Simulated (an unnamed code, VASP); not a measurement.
## Sn in VASP and in the unnamed code

```
Sn
1.0
    -1.92350    1.92350    1.92350
     1.92350   -1.92350    1.92350
     1.92350    1.92350   -1.92350
Sn
1
Direct
  0.00000 0.00000 0.00000
```

Alike in both runs: task single point; functional LDA; k mesh 13 × 13 × 13; occupations fermi-dirac, width 0.1 eV; no spin polarisation.

|  | VASP | unnamed code |
| --- | --- | --- |
| version | VASP 6.6.1 | unnamed code |
| potentials or method | VASP PAW LDA potentials, release 64 (Sn_d), cutoff 520 eV | plane waves (420 eV) with PAW, scalar-relativistic |
| valence electrons in the cell | 14 | 14 |

The unnamed code gave:

```
pressure (GPa) : -4.9
```

Problem. What did VASP give for the same quantities?

Solution. Pressure (GPa): -4.8.

LDA's correlation is that of Perdew and Zunger in VASP and of Perdew and Wang (1992) in the unnamed code.

How long it took:

|  | VASP | unnamed code |
| --- | --- | --- |
| wall time | not given | 0.69 s |
| run on | 1 core | 2 threads |
| processor | Intel Xeon Platinum 8259CL (Skylake/Cascade Lake) | Arm Neoverse V2 |
| launch command | `mpirun -np 1 vasp_std > vasp.out` | not recorded |

Each run was timed once on a shared host, so it is rough. A run may also have computed things that aren't shown. The unnamed code was a development build. These times show the scale of the cost.
